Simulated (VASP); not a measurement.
# BAs (zincblende type): single point with r2SCAN

Crystal: BAs (zincblende type).

```
CELL_PARAMETERS angstrom
0.00000 2.07192 2.07192
2.07192 0.00000 2.07192
2.07192 2.07192 0.00000
ATOMIC_POSITIONS crystal
B 0.00000 0.00000 0.00000
As 0.25000 0.25000 0.25000
```

```yaml
Program: VASP 6.6.1
Task: single point
Functional: r2SCAN
Potentials_or_basis: VASP PAW PBE potentials, release 64 (B, As)
Cutoff: 550 eV
k_mesh: 15 × 15 × 15
Occupations: fermi-dirac, width 0.1 eV
Spin: no spin polarisation
```

| Item | Value |
| --- | --- |
| Pressure | 145.1 GPa |
| Band gap on the k mesh | 0.86 eV (least direct gap 4.21 eV) |

Levels at points of the mesh, in eV from the valence-band top:
```tsv
k point	band 2	band 3	band 4	band 5	band 6	band 7
(0.00, 0.00, 0.00)	0.00	0.00	0.00	4.21	4.21	4.21
```

It took 78 s on 1 thread of Intel Xeon 8481C (shared host), peak memory 0.16 GiB.

Caveat: the cell stands under pressure; the PAW data sets were made with another functional, which shifts forces and pressure a little; an odd mesh through Γ misses points on the zone boundary, where band edges can lie.
